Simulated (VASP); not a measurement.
Wanted: the native input for a VASP 6.6.1 run.

```yaml
Task: relaxation of cell and atoms
Functional: LDA
Potentials_or_basis: VASP PAW LDA potentials, release 64 (K_sv)
Cutoff: 600 eV
k_mesh: 16 × 16 × 16
Occupations: fermi-dirac, width 0.05 eV
Spin: no spin polarisation
Dipole_correction: no
Further_INCAR_settings: ALGO = Normal; EDIFF = 1e-06; IBRION = 2; EDIFFG = -0.002; NSW = 100; ISIF = 3
```

The structure of K lies in POSCAR:

```
K
1.0
    0.0000000000      2.5240000000      2.5240000000
    2.5240000000      0.0000000000      2.5240000000
    2.5240000000      2.5240000000      0.0000000000
K
1
Direct
    0.0000000000      0.0000000000      0.0000000000
```

This isn't the form of K at room conditions, which is bcc.

One way to write it, as run:

INCAR

```
SYSTEM = K
ALGO     = Normal         ! electronic algorithm
EDIFF    = 1E-6           ! SCF threshold, eV
EDIFFG   = -0.002         ! ionic threshold
ENCUT    = 600            ! plane-wave cutoff, eV
IBRION   = 2              ! ionic algorithm
ISIF     = 3              ! what is computed and relaxed
ISMEAR   = -1             ! smearing method
LASPH    = .TRUE.         ! aspherical terms in the spheres
LCHARG   = .FALSE.        ! write CHGCAR
LREAL    = .FALSE.        ! projectors in reciprocal space
LWAVE    = .FALSE.        ! write WAVECAR
NELM     = 100            ! most SCF steps
NSW      = 100            ! ionic steps
PREC     = Accurate       ! precision mode
SIGMA    = 0.05           ! smearing width, eV
```

KPOINTS

```
k-points
0
G
  16 16 16
  0 0 0
```

Potentials or basis: VASP PAW LDA potentials, release 64 (K_sv).

Launch:

```bash
$ cat potpaw_LDA.64/K_sv/POTCAR > POTCAR
$ mpirun -np 1 vasp_std > vasp.out
```

It gave:

```json
{
  "Relaxed volume": "63.75 Å³/atom",
  "Relaxed cell": "a = 4.484 Å, b = 4.484 Å, c = 4.484 Å, α = 60.00°, β = 60.00°, γ = 60.00°",
  "Space group after relaxing (to 0.1 Å)": "Fm-3m (No. 225)",
  "Energy gained by relaxing": "636.4 meV/atom",
  "Ionic steps": "5",
  "Pressure after relaxing": "0.0 GPa",
  "Band gap on the k mesh": "zero (an odd number of electrons rules out a gap without spin polarisation)"
}
```

Caveat: the volume moved by over 15 % at a fixed basis, so the end points are rough.

It took 3.8 min on 1 thread of AMD EPYC 9755 128-Core Processor, with other jobs on the host, peak memory 0.14 GiB.
